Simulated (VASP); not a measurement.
**LaYN2: single point with PBE**

Crystal: LaYN2.

```
La Y N
1.0
     4.55351    0.00000    0.00000
     0.00000    4.55351    0.00000
     0.00000    0.00000    3.21998
La Y N
1 1 2
Direct
  0.00000 0.00000 0.00000
  0.50000 0.50000 0.00000
  0.00000 0.50000 0.50000
  0.50000 0.00000 0.50000
```

* Program: VASP 6.6.1
* Task: single point
* Functional: PBE
* Potentials or basis: VASP PAW PBE potentials, release 64 (La, Y_sv, N)
* Cutoff: 600 eV
* k mesh: 4 × 4 × 6
* Occupations: gaussian, width 0.1 eV
* Spin: no spin polarisation
* Dipole correction: no
* Further INCAR settings: ALGO = Normal; EDIFF = 1e-06; NBANDS = 24

```json
{"Pressure": "-12.5 GPa", "Band gap on the k mesh": "zero (band 16 reaches 7.18 eV, above the bottom of band 17 at 6.57 eV)"}
```

Stress tensor (GPa, compression positive):
```
-12.38   0.00   0.00
  0.00 -12.38   0.00
  0.00   0.00 -12.78
```

Levels at points of the mesh, in eV from the Fermi level:
| k point | band 12 | band 13 | band 14 | band 15 | band 16 | band 17 | band 18 | band 19 | band 20 | band 21 |
| --- | --- | --- | --- | --- | --- | --- | --- | --- | --- | --- |
| (0.00, 0.00, 0.00) | -1.46 | -0.37 | -0.37 | 0.06 | 0.06 | 0.10 | 0.13 | 0.81 | 2.42 | 3.27 |
| (0.50, 0.00, 0.00) | -2.05 | -1.64 | -0.60 | -0.40 | -0.35 | 1.14 | 1.38 | 2.10 | 2.54 | 3.15 |
| (0.50, 0.50, 0.00) | -3.14 | -0.88 | -0.88 | -0.88 | -0.88 | 0.50 | 0.57 | 2.79 | 2.79 | 3.20 |
| (0.00, 0.00, 0.50) | -3.81 | -3.80 | -3.75 | -0.88 | -0.88 | 0.53 | 2.98 | 3.00 | 3.21 | 3.21 |
| (0.50, 0.00, 0.50) | -2.66 | -2.61 | -2.27 | -1.07 | -0.66 | 2.39 | 2.41 | 2.93 | 3.22 | 3.33 |
| (0.50, 0.50, 0.50) | -1.37 | -1.37 | -0.82 | -0.13 | 0.42 | 0.55 | 1.32 | 2.39 | 2.39 | 3.09 |

Run time: 31 s on 1 thread of Intel(R) Xeon(R) 6975P-C (Granite Rapids) (shared host), peak memory 0.22 GiB.

Caveat: spin-orbit coupling is left out, which moves the levels of the heavy elements.
